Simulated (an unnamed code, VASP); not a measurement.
TaN: VASP beside the unnamed code

```
Ta N
1.0
     3.10155    0.00000    0.00000
    -1.55077    2.68602    0.00000
     0.00000    0.00000    2.58697
Ta N
1 1
Direct
  0.33333 0.66667 0.50000
  0.00000 0.00000 0.00000
```

Alike in both runs: task single point; functional PBEsol; k mesh 24 × 24 × 18; occupations gaussian, width 0.15 eV; no spin polarisation.

```csv
,VASP,unnamed code
version,VASP 6.6.1,unnamed code
potentials or method,"VASP PAW PBE potentials, release 64 (Ta_sv_GW, N)","scalar-relativistic, plane waves, PAW"
plane-wave cutoff (eV),700,420
valence electrons in the cell,18,18
```

```csv
,VASP,unnamed code,unnamed code less VASP
gap on the k mesh at the Fermi level (eV),none,none,-
pressure (GPa),6.2,6.2,0.00
"traceless stress, the component that is largest in VASP (GPa)",74.23,74.40,+0.168
```

VASP's potentials were made for PBE, not for PBEsol. A gap of «none» marks a metal or a gap that the smearing closes.

Neither program's run includes spin-orbit coupling.

Time and hardware:

|  | VASP | unnamed code |
| --- | --- | --- |
| wall time | not given | 16 s |
| run on | 1 core | 1 thread |
| processor | Intel Xeon 6975P-C (Granite Rapids) | Arm Neoverse V2 |
| launch command | `mpirun -np 1 vasp_std > vasp.out` | `dft run input.yaml --threads 1 --pin off --max-ram 2560MiB --backend cpu --events-out ev --progress --plain --runs-dir out` |

Each run was timed once on a host shared with other jobs, which can slow it. A time includes anything else that the run computed. The unnamed code was a development build.
